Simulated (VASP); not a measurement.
Here is a VASP 6.6.1 calculation.

The input INCAR:

```
SYSTEM = GaCo
PREC     = Accurate       ! precision mode
ENCUT    = 520            ! plane-wave cutoff, eV
EDIFF    = 1E-7           ! SCF threshold, eV
ISMEAR   = 0              ! smearing method
SIGMA    = 0.15           ! smearing width, eV
LREAL    = .False.        ! projectors in reciprocal space
LASPH    = .True.         ! aspherical terms in the spheres
NELM     = 100            ! most SCF steps
ALGO     = Fast           ! electronic algorithm
ISIF     = 2              ! what is computed and relaxed
LWAVE    = .False.        ! write WAVECAR
LCHARG   = .False.        ! write CHGCAR
GGA      = PS             ! functional
NBANDS   = 18             ! bands
```

File KPOINTS:

```
Automatic mesh
0
Gamma
  16 16 16
  0 0 0
```

The input POSCAR:

```
GaCo
1.0
    2.9984240000      0.0000000000      0.0000000000
    0.0000000000      2.9984240000      0.0000000000
    0.0000000000      0.0000000000      2.7677760000
Ga Co
1 1
Direct
    0.5000000000      0.5000000000      0.5000000000
    0.0000000000      0.0000000000      0.0000000000
```

Potentials or basis: VASP PAW PBE potentials, release 64 (Ga_d, Co).

The run is started by

```sh
$ cat potpaw_PBE.64/Ga_d/POTCAR potpaw_PBE.64/Co/POTCAR > POTCAR
$ mpirun -np 1 vasp_std > vasp.out
```

**Question.** Predict the band gap on the k mesh.

**Answer.** Zero (bands 11 and 12 overlap by 1.64 eV).

**Question.** Estimate the pressure.

**Answer.** -13.0 GPa.

Stress tensor (GPa, compression positive):
```
-15.76   0.00   0.00
  0.00 -15.76   0.00
  0.00   0.00  -7.52
```

Caveat: the cell differs from its parent crystal (strain +0.040 along x and y, -0.040 along z); the cell stands under tension; the PAW data sets were made with another functional, which shifts forces and pressure a little; the run has no spin polarisation. Spin polarisation is off, so any magnetic state and its effect on volume and gap are missing.

Time and hardware: the PBEsol single point behind this (2 atoms in its input) took 2.8 min of wall time on one MPI rank of AMD EPYC 7R13 (Zen 3). The host was shared, so the time is rough.
